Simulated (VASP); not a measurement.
Write the native input for VASP 6.6.1 that does the following.

```
Task                            : G0W0 quasiparticle levels
Functional                      : PBEsol
Potentials or basis             : VASP PAW PBE potentials, release 64 (Be_GW, O_GW, Cd_GW)
Cutoff                          : 500 eV
k mesh                          : 4 × 4 × 4
Occupations                     : gaussian, width 0.01 eV
Spin                            : no spin polarisation
Dipole correction               : no
GW scheme                       : G0W0
GW iterations                   : 1
Cutoff of the response function : 60
Frequency points                : 48
Empty bands                     : 56
Further INCAR settings          : ALGO = EVGW0; EDIFF = 1e-08; NBANDS = 69
```

Crystal: BeCdO2.

```
Be O Cd
1.0
     2.98255    0.00000    0.00000
     0.00000    2.98255    0.00000
     0.00000    0.00000    4.81644
Be O Cd
1 2 1
Direct
  0.00000 0.00000 0.00000
  0.00000 0.50000 0.17303
  0.50000 0.00000 0.82697
  0.50000 0.50000 0.50000
```

These files were run (other wordings do the same):

POSCAR

```
BeCdO2
1.0
    2.9825476744      0.0000000000      0.0000000000
    0.0000000000      2.9825476744      0.0000000000
    0.0000000000      0.0000000000      4.8164429285
Be O Cd
1 2 1
Direct
    0.0000000000      0.0000000000      0.0000000000
    0.0000000000      0.5000000000      0.1730311153
    0.5000000000      0.0000000000      0.8269688847
    0.5000000000      0.5000000000      0.5000000000
```

INCAR.step1

```
PREC = Accurate
ENCUT = 500
EDIFF = 1E-8
ISMEAR = 0
SIGMA = 0.01
LREAL = False
LASPH = True
NELM = 80
ALGO = Normal
LWAVE = True
LCHARG = False
GGA = PS
```

INCAR.step2

```
PREC = Accurate
ENCUT = 500
EDIFF = 1E-8
ISMEAR = 0
SIGMA = 0.01
LREAL = False
LASPH = True
NELM = 1
ALGO = Exact
LWAVE = True
LCHARG = False
GGA = PS
NBANDS = 69
LOPTICS = True
ISTART = 1
```

INCAR.step3

```
PREC = Accurate
ENCUT = 500
EDIFF = 1E-8
ISMEAR = 0
SIGMA = 0.01
LREAL = False
LASPH = True
ALGO = EVGW0
LWAVE = False
LCHARG = False
GGA = PS
NELMGW = 1
NBANDS = 69
ENCUTGW = 60
NOMEGA = 48
PRECFOCK = Fast
ISTART = 1
NBANDSGW = 21
```

KPOINTS

```
Automatic mesh
0
Gamma
  4 4 4
```

Potentials or basis: VASP PAW PBE potentials, release 64 (Be_GW, O_GW, Cd_GW).

Run with:

```console
$ cat potpaw_PBE.64/Be_GW/POTCAR potpaw_PBE.64/O_GW/POTCAR potpaw_PBE.64/Cd_GW/POTCAR > POTCAR
$ cp INCAR.step1 INCAR
$ mpirun -np 1 vasp_std > vasp.out
$ cp INCAR.step2 INCAR
$ mpirun -np 1 vasp_std > vasp.out
$ cp INCAR.step3 INCAR
$ mpirun -np 1 vasp_std > vasp.out
```

Results of the run:

The band gap on the k mesh, mean-field level is 0.90 eV, direct. The quasiparticle gap is 1.96 eV and the least direct quasiparticle gap is 1.96 eV.

Caveat: the k points lie up to 0.53 Å⁻¹ apart; bands, screening cutoff and mesh are small and nothing is extrapolated, so the quasiparticle values aren't converged.

It took 10 min on 1 thread of Intel Xeon 8259CL, on a shared host, peak memory 0.64 GiB.
